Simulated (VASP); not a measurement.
Set up this calculation in VASP 6.6.1, as the native input.

```
Task                   : single point
Functional             : PBEsol
Potentials or basis    : VASP PAW PBE potentials, release 64 (Na_pv)
Cutoff                 : 500 eV
k mesh                 : 22 × 22 × 22
Occupations            : gaussian, width 0.1 eV
Spin                   : no spin polarisation
Dipole correction      : no
Further INCAR settings : ALGO = Normal; EDIFF = 1e-06; NBANDS = 10
```

The structure of Na lies in POSCAR:

```
Na
1.0
   -1.5076826002      1.5076826002      1.5076826002
    1.5076826002     -1.5076826002      1.5076826002
    1.5076826002      1.5076826002     -1.5076826002
Na
1
Direct
    0.0000000000      0.0000000000      0.0000000000
```

These files were run (other wordings do the same):

INCAR

```
PREC = Accurate
ENCUT = 500
EDIFF = 1E-6
ISMEAR = 0
SIGMA = 0.1
LREAL = False
LASPH = True
NELM = 120
ALGO = Normal
ISIF = 2
LWAVE = False
LCHARG = False
GGA = PS
NBANDS = 10
GGA_COMPAT = False
```

KPOINTS

```
regular mesh
0
Gamma
  22 22 22
```

Potentials or basis: VASP PAW PBE potentials, release 64 (Na_pv).

Command:

```bash
$ cat potpaw_PBE.64/Na_pv/POTCAR > POTCAR
$ mpirun -np 1 vasp_std > vasp.out
```

It gave:

| Property | Result |
| --- | --- |
| Pressure | 47.8 GPa |
| Band gap on the k mesh | zero (an odd number of electrons rules out a gap without spin polarisation) |

Caveat: the cell stands under pressure; the PAW data sets were made with another functional, which shifts forces and pressure a little.

It took 24 s on 1 thread of Intel Xeon 8481C (shared host), peak memory 0.14 GiB.
